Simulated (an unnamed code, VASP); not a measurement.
Cd2S: VASP beside the unnamed code

```
CELL_PARAMETERS angstrom
-2.23378 2.23378 3.70430
2.23378 -2.23378 3.70430
2.23378 2.23378 -3.70430
ATOMIC_POSITIONS crystal
Cd 0.68372 0.68372 0.00000
Cd 0.31628 0.31628 0.00000
S 0.00000 0.00000 0.00000
```

Alike in both runs: task relaxation of cell and atoms; functional PBE; k mesh 6 × 6 × 6; occupations gaussian, width 0.1 eV; no spin polarisation.

|  | VASP | unnamed code |
| --- | --- | --- |
| version | VASP 6.6.1 | unnamed code |
| potentials or method | VASP PAW PBE potentials, release 64 (Cd_sv_GW, S) | scalar-relativistic, plane waves, PAW |
| plane-wave cutoff (eV) | 630 | 420 |
| valence electrons in the cell | 46 | 46 |

|  | VASP | unnamed code | unnamed code less VASP |
| --- | --- | --- | --- |
| relaxed volume (Å³/atom) | 21.95 | 30.44 | +8.488 |
| relaxed length of the cell vector where the two differ most in proportion (Å) | 5.079 | 5.115 | +0.0353 |

One of these differences is far larger than is usual between the two programs; its cause wasn't traced.

How long it took:

|  | VASP | unnamed code |
| --- | --- | --- |
| wall time | not given | 20 s |
| run on | 1 core | 1 thread |
| processor | AMD EPYC 7R43 (Zen 3) | Intel Xeon Platinum 8259CL (Skylake/Cascade Lake) |
| launch command | `mpirun -np 1 vasp_std > vasp.out` | `dft run input.yaml --threads 1 --pin off --max-ram 2560MiB --backend cpu --events-out ev --progress --plain --runs-dir out` |

Each run was timed once on a shared host, so it is rough. The unnamed code's time covers its whole relaxation, of 6 steps. The unnamed code was a development build.
